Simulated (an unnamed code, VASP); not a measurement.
## One calculation of CoSi, two programs

File INCAR:

```
SYSTEM = CoSi
PREC = Accurate
ENCUT = 600
EDIFF = 1E-6
ISMEAR = 0
SIGMA = 0.1
LREAL = .FALSE.
LASPH = .TRUE.
NELM = 200
ALGO = Normal
ISIF = 2
LWAVE = .FALSE.
LCHARG = .FALSE.
ISPIN = 2
MAGMOM = 3 0
LORBIT = 11
LMAXMIX = 4
GGA = PE
NBANDS = 18
GGA_COMPAT = .FALSE.
```

File KPOINTS:

```
regular mesh
0
G
  12 12 12
  0 0 0
```

The input POSCAR:

```
CoSi
1.0
    1.2434147479      0.7178858394      3.9605062340
   -1.2434147479      0.7178858394      3.9605062340
    0.0000000000     -1.4357716788      3.9605062340
Co Si
1 1
Direct
    0.0000000000      0.0000000000      0.0000000000
    0.5000000000      0.5000000000      0.5000000000
```

Input for the unnamed code:

```yaml
crystal:
  lattice:
    - [1.2434147479, 0.7178858394, 3.960506234]
    - [-1.2434147479, 0.7178858394, 3.960506234]
    - [0.0, -1.4357716788, 3.960506234]
  atoms:
    - { symbol: Co, position: [0.0, 0.0, 0.0], spin: 3.0 }
    - { symbol: Si, position: [0.5, 0.5, 0.5] }
basis:
  ecutwfc: 420
kpoints:
  mp_grid: { grid: [12, 12, 12] }
hamiltonian:
  xc: pbe
scf:
  occupations: { method: gaussian, width: 0.1 }
  lower_state_search: "off"
output:
  forces: true
  stress: true
  eigenvalues: true
  populations: true
magnetization:
  spin_polarized: true
```

Alike in both runs: task single point; functional PBE; k mesh 12 × 12 × 12; occupations gaussian, width 0.1 eV; collinear spin.

|  | VASP | unnamed code |
| --- | --- | --- |
| version | VASP 6.6.1 | unnamed code |
| potentials or method | VASP PAW PBE potentials, release 64 (Co, Si) | scalar-relativistic, plane waves, PAW |
| plane-wave cutoff (eV) | 600 | 420 |
| valence electrons in the cell | 13 | 21 |

|  | VASP | unnamed code | unnamed code less VASP |
| --- | --- | --- | --- |
| gap on the k mesh at the Fermi level (eV) | none | none | - |
| pressure (GPa) | 8.2 | 8.4 | +0.19 |
| traceless stress, the component that is largest in VASP (GPa) | -33.98 | -34.23 | -0.252 |
| net moment per atom (μB) | 0.15 | 0.14 | -0.012 |
| size of the moment on the site where the two differ most (μB) | 0.32 | 0.30 | -0.017 |

Site moments also hang on the region over which each program counts them. A gap of «none» marks a metal or a gap that the smearing closes. VASP's potentials hold 13 valence electrons a cell and the unnamed code's 21, so a difference there can come from the potentials and not from the codes. The unnamed code's warnings: seeded moment not kept.

How long it took:

- unnamed code: 8.8 s of wall time on 1 thread of an Intel Xeon 6975P-C (Granite Rapids), started by `dft run input.yaml --threads 1 --pin off --max-ram 2560MiB --backend cpu --events-out ev --progress --plain --runs-dir out`.

Each run was timed once on a host shared with other jobs, which can slow it. A run may also have computed things that aren't shown. The unnamed code was a development build.
